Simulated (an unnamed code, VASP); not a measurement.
One calculation of KZrF4, two programs

File INCAR:

```
SYSTEM = KZrF4
ALGO = Normal
EDIFF = 1E-6
ENCUT = 520
GGA = PE
ISIF = 2
ISMEAR = 0
LASPH = .True.
LCHARG = .False.
LREAL = .False.
LWAVE = .False.
NBANDS = 34
NELM = 80
PREC = Accurate
SIGMA = 0.1
```

KPOINTS

```
k-points
0
Gamma
  4 4 4
  0 0 0
```

File POSCAR:

```
KZrF4
1.0
    4.0960857700     -4.0960857700      0.0000000000
    4.0960857700      4.0960857700      0.0000000000
    0.0000000000      0.0000000000      3.7652810300
K Zr F
1 1 4
Direct
    0.5000000000      0.5000000000      0.5000000000
    0.0000000000      0.0000000000      0.0000000000
    0.6950000000      0.3050000000      0.0000000000
    0.3050000000      0.6950000000      0.0000000000
    0.8050000000      0.8050000000      0.5000000000
    0.1950000000      0.1950000000      0.5000000000
```

Input for the unnamed code:

```yaml
crystal:
  lattice:
    - [4.09608577, -4.09608577, 0.0]
    - [4.09608577, 4.09608577, 0.0]
    - [0.0, 0.0, 3.76528103]
  atoms:
    - { symbol: K, position: [0.5, 0.5, 0.5] }
    - { symbol: Zr, position: [0.0, 0.0, 0.0] }
    - { symbol: F, position: [0.695, 0.305, 0.0] }
    - { symbol: F, position: [0.305, 0.695, 0.0] }
    - { symbol: F, position: [0.805, 0.805, 0.5] }
    - { symbol: F, position: [0.195, 0.195, 0.5] }
basis:
  ecutwfc: 420
kpoints:
  mp_grid: { grid: [4, 4, 4] }
hamiltonian:
  xc: pbe
scf:
  occupations: { method: gaussian, width: 0.1 }
  lower_state_search: "off"
output:
  forces: true
  stress: true
  eigenvalues: true
```

Alike in both runs: task single point; functional PBE; k mesh 4 × 4 × 4; occupations gaussian, width 0.1 eV; no spin polarisation.

|  | VASP | unnamed code |
| --- | --- | --- |
| version | VASP 6.6.1 | unnamed code |
| potentials or method | VASP PAW PBE potentials, release 64 (K_sv, Zr_sv, F) | scalar-relativistic, plane waves, PAW |
| plane-wave cutoff (eV) | 520 | 420 |
| valence electrons in the cell | 49 | 49 |

|  | VASP | unnamed code | unnamed code less VASP |
| --- | --- | --- | --- |
| gap on the k mesh at the Fermi level (eV) | none | none | - |
| pressure (GPa) | -10.2 | -10.2 | +0.02 |
| traceless stress, the component that is largest in VASP (GPa) | 4.86 | 4.89 | +0.037 |
| rms of the force components (eV/Å) | 1.369 | 1.363 | -0.0063 |

Atom by atom the forces differ by 0.007 eV/Å (rms over components). A gap of «none» marks a metal or a gap that the smearing closes. With one functional, cell and mesh, what is left measures potentials, basis and numerics.

The k mesh is coarse, so the values compare programs but aren't converged.

Run times:

|  | unnamed code | VASP |
| --- | --- | --- |
| wall time | 12 s | not given |
| run on | 1 thread | 1 core |
| processor | Intel Xeon at 2.5 GHz (Skylake/Cascade Lake) | virtual AMD Turin |
| launch command | `dft run input.yaml --threads 1 --pin off --max-ram 2560MiB --backend cpu --events-out ev --progress --plain --runs-dir out` | `mpirun -np 1 vasp_std > vasp.out` |

Each time is that of a single run on a host shared with other jobs, which can slow it. A time includes anything else that the run computed. The unnamed code was a development build.
